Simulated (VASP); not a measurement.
Here is a VASP 6.6.1 calculation.

The input INCAR:

```
SYSTEM = KTi
ALGO     = Fast           ! electronic algorithm
EDIFF    = 1E-6           ! SCF threshold, eV
EDIFFG   = -0.01          ! ionic threshold
ENCUT    = 600            ! plane-wave cutoff, eV
GGA      = PE             ! functional
IBRION   = 2              ! ionic algorithm
ISIF     = 3              ! what is computed and relaxed
ISMEAR   = 0              ! smearing method
LASPH    = .True.         ! aspherical terms in the spheres
LCHARG   = .False.        ! write CHGCAR
LREAL    = .False.        ! projectors in reciprocal space
LWAVE    = .False.        ! write WAVECAR
NELM     = 60             ! most SCF steps
NSW      = 100            ! ionic steps
PREC     = Accurate       ! precision mode
SIGMA    = 0.1            ! smearing width, eV
```

KPOINTS

```
k-points
0
Gamma
  14 14 14
  0 0 0
```

POSCAR

```
KTi
1.0
    3.9915559357      0.0000000000      0.0000000000
    0.0000000000      3.9915559357      0.0000000000
    0.0000000000      0.0000000000      3.9915559357
K Ti
1 1
Direct
    0.0000000000      0.0000000000      0.0000000000
    0.5000000000      0.5000000000      0.5000000000
```

Potentials or basis: VASP PAW PBE potentials, release 64 (K_sv, Ti_sv).

Launch:

```bash
$ cat potpaw_PBE.64/K_sv/POTCAR potpaw_PBE.64/Ti_sv/POTCAR > POTCAR
$ mpirun -np 1 vasp_std > vasp.out
```

**Question.** What does it give for the band gap on the k mesh?

**Answer.** Zero (an odd number of electrons rules out a gap without spin polarisation).

**Question.** Predict the relaxed volume.

**Answer.** 32.10 Å³/atom.

The path:
| step | energy change (eV) | largest force (eV/Å) | pressure (GPa) | volume (Å³) |
| --- | --- | --- | --- | --- |
| 1 | 0.0000 | 0.0000 | 2.79 | 63.60 |
| 2 | 0.0157 | 0.0000 | -5.59 | 68.82 |
| 3 | 0.0043 | 0.0000 | -0.49 | 66.22 |
| 4 | 0.0030 | 0.0000 | -0.43 | 65.81 |
| 5 | 0.0008 | 0.0000 | 0.05 | 64.70 |
| 6 | 0.0009 | 0.0000 | -0.19 | 64.82 |
| 7 | 0.0008 | 0.0000 | -0.18 | 64.72 |
| 8 | 0.0006 | 0.0000 | -0.06 | 64.43 |
| 9 | 0.0005 | 0.0000 | -0.06 | 64.34 |
| 10 | 0.0005 | 0.0000 | 0.12 | 64.17 |
| 11 | 0.0005 | 0.0000 | -0.08 | 64.28 |
| 12 | 0.0005 | 0.0000 | -0.05 | 64.23 |
| 13 | 0.0005 | 0.0000 | -0.05 | 64.20 |

The PBE cell relaxation behind this (2 atoms in its input) needed 21 min on one MPI rank of Intel Xeon 8259CL. The host was shared with other jobs.
